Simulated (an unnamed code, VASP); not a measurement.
# MgS in VASP and in the unnamed code

File INCAR:

```
PREC = Accurate
ENCUT = 520
EDIFF = 1E-6
ISMEAR = 0
SIGMA = 0.01
LREAL = False
LASPH = True
NELM = 100
ALGO = Normal
ISIF = 2
LWAVE = False
LCHARG = False
GGA = PS
IBRION = 2
NSW = 50
EDIFFG = -0.002
```

File KPOINTS:

```
Automatic mesh
0
Gamma
  8 8 8
```

POSCAR

```
MgS
1.0
   -0.0129548051      2.5844836157      2.5844836157
    2.5844836157     -0.0129548051      2.5844836157
    2.5844836157      2.5844836157     -0.0129548051
Mg S
1 1
Direct
    0.0000000000      0.0000000000      0.0000000000
    0.5000000000      0.5000000000      0.5000000000
```

Input for the unnamed code:

```yaml
crystal:
  lattice:
    - [-0.01295480509, 2.58448361569, 2.58448361569]
    - [2.58448361569, -0.01295480509, 2.58448361569]
    - [2.58448361569, 2.58448361569, -0.01295480509]
  atoms:
    - { symbol: Mg, position: [0.0, 0.0, 0.0] }
    - { symbol: S, position: [0.5, 0.5, 0.5] }
kpoints:
  mp_grid: { grid: [8, 8, 8] }
scf:
  occupations: { method: fixed }
  convergence: { dr2_threshold: 1.0e-10 }
hamiltonian:
  xc: pbesol
  pseudopotentials: { kind: all_electron, lapw: { basis_error: 0.0005 } }
output:
  forces: true
  stress: true
  eigenstates:
    kpoints:
      - [0.0, 0.0, 0.0]
      - [0.0, -0.5, -0.5]
      - [-0.5, 0.0, -0.5]
      - [-0.5, -0.5, 0.0]
      - [-0.5, 0.0, 0.0]
      - [0.0, -0.5, 0.0]
      - [0.0, 0.0, -0.5]
      - [-0.5, -0.5, -0.5]
relax:
  f_tol: 0.002
  max_steps: 30
```

Change from the starting cell: equal xy, yz and zx engineering shears of -0.5 %.

Alike in both runs: task relaxation of the atoms; functional PBEsol; k mesh 8 × 8 × 8; no spin polarisation.

```csv
,VASP,unnamed code
version,VASP 6.6.1,unnamed code
potentials or method,"VASP PAW PBE potentials, release 64 (Mg, S), cutoff 520 eV","all-electron LAPW, scalar-relativistic"
occupations,"gaussian, width 0.01 eV",fixed
```

```csv
,VASP,unnamed code,unnamed code less VASP
"gap on the k mesh at the Fermi level, each at its own relaxed structure (eV)",2.68,2.68,-0.001
```

VASP's potentials were made for PBE, not for PBEsol. The unnamed code ran all-electron here, and VASP with PAW potentials.

Noted on VASP's run: the relaxation stopped at its first step, so nothing moved.

Run times:

|  | VASP | unnamed code |
| --- | --- | --- |
| wall time | not given | 9.7 s |
| run on | 1 core | 1 thread |
| processor | Intel Xeon Platinum 8259CL (Skylake/Cascade Lake) | Arm Neoverse V1 |
| launch command | `mpirun -np 1 vasp_std > vasp.out` | `dft run input.yaml --threads 1 --pin off --max-ram 3072MiB --backend cpu --events-out ev --progress --plain --runs-dir out` |

Each run was timed once on a shared host, so it is rough. The unnamed code's time covers its whole relaxation. The unnamed code was a development build.
